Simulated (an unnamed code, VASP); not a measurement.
**One calculation of Al36H, two programs**

```xyz
37
Lattice="5.6288 0.0000 0.0000 -2.8144 4.8747 0.0000 0.0000 0.0000 35.8074" Properties=species:S:1:pos:R:3 pbc="T T T"
Al    0.0000    1.6249    4.0000
Al   -1.4072    4.0623    4.0000
Al    2.8144    1.6249    4.0000
Al    1.4072    4.0623    4.0000
Al    0.0000    0.0000    6.3103
Al   -1.4072    2.4374    6.3103
Al    2.8144    0.0000    6.3103
Al    1.4072    2.4374    6.3103
Al    1.4072    0.8125    8.6205
Al    0.0000    3.2498    8.6205
Al    4.2216    0.8125    8.6205
Al    2.8144    3.2498    8.6205
Al    0.0000    0.0000   10.9308
Al   -1.4072    2.4374   10.9308
Al    2.8144    0.0000   10.9308
Al    1.4072    2.4374   10.9308
Al    0.0000    1.6249   13.2230
Al   -1.4072    4.0623   13.2230
Al    2.8144    1.6249   13.2230
Al    1.4072    4.0623   13.2230
Al    0.0000    0.0000   15.5145
Al   -1.4072    2.4374   15.5145
Al    2.8144    0.0000   15.5145
Al    1.4072    2.4374   15.5145
Al    1.4072    0.8125   17.8382
Al    0.0000    3.2498   17.8382
Al    4.2216    0.8125   17.8382
Al    2.8144    3.2498   17.8382
Al    0.0000    0.0000   20.1482
Al   -1.4072    2.4374   20.1482
Al    2.8144    0.0000   20.1482
Al    1.4072    2.4374   20.1482
Al    0.0000    1.6249   22.5074
Al   -1.4072    4.0623   22.5074
Al    2.8144    1.6249   22.5074
Al    1.4072    4.0623   22.5074
H     0.0000    3.2498   25.0074
```

Alike in both runs: task single point; functional PBE; dispersion D3(BJ); k mesh 6 × 6 × 1; occupations gaussian, width 0.1 eV; no spin polarisation.

```csv
,VASP,unnamed code
version,VASP 6.6.1,unnamed code
potentials or method,"VASP PAW PBE potentials, release 64 (Al, H)","scalar-relativistic, plane waves, PAW"
plane-wave cutoff (eV),520,420
valence electrons in the cell,109,109
```

|  | VASP | unnamed code | unnamed code less VASP |
| --- | --- | --- | --- |
| gap on the k mesh at the Fermi level (eV) | none | none | - |
| rms of the force components (eV/Å) | 0.143 | 0.143 | +0.0003 |

Atom by atom the forces differ by 0.001 eV/Å (rms over components). A gap of «none» marks a metal or a gap that the smearing closes.

Run times:

|  | VASP | unnamed code |
| --- | --- | --- |
| wall time | not given | 25 s |
| run on | 1 core | 2 threads |
| processor | Intel Xeon 6975P-C (Granite Rapids) | Intel Xeon Platinum 8488C (Sapphire Rapids) |
| launch command | `mpirun -np 1 vasp_std > vasp.out` | `dft run input.yaml --threads 2 --pin off --max-ram 6144MiB --backend cpu --events-out ev --progress --plain --runs-dir out` |

Each time is that of a single run on a shared host, so it is rough. A time includes anything else that the run computed. The unnamed code was a development build. These times show the scale of the cost.
